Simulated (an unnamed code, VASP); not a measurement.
BiH2: VASP beside the unnamed code

```
Bi H
1.0
     3.34856    0.00000    0.00000
    -1.67428    2.89994    0.00000
     0.00000    0.00000    7.87628
Bi H
1 2
Direct
  0.00000 0.00000 0.50000
  0.00000 0.00000 0.04770
  0.00000 0.00000 0.95230
```

Alike in both runs: task relaxation of cell and atoms; functional PBE; k mesh 18 × 18 × 6; occupations gaussian, width 0.1 eV; no spin polarisation.

|  | VASP | unnamed code |
| --- | --- | --- |
| version | VASP 6.6.1 | unnamed code |
| potentials or method | VASP PAW PBE potentials, release 64 (Bi_d, H) | scalar-relativistic, plane waves, PAW |
| plane-wave cutoff (eV) | 600 | 420 |
| valence electrons in the cell | 17 | 17 |

```csv
,VASP,unnamed code,unnamed code less VASP
"gap on the k mesh at the Fermi level, each at its own relaxed structure (eV)",none,none,-
relaxed volume (Å³/atom),25.82,26.62,+0.799
relaxed length of the cell vector where the two differ most in proportion (Å),8.232,8.488,+0.2566
```

A gap of «none» marks a metal or a gap that the smearing closes.

Spin-orbit coupling is off throughout.

How long it took:

|  | VASP | unnamed code |
| --- | --- | --- |
| wall time | not given | 45 s |
| run on | 1 core | 1 thread |
| processor | Intel Xeon 6975P-C (Granite Rapids) | AMD EPYC 9R14 (Zen 4) |
| launch command | `mpirun -np 1 vasp_std > vasp.out` | `dft run input.yaml --threads 1 --pin off --max-ram 2048MiB --backend cpu --events-out ev --progress --plain --runs-dir out` |

Each run was timed once on a shared host, so it is rough. The unnamed code's time covers its whole relaxation, of 11 steps. The unnamed code was a development build.
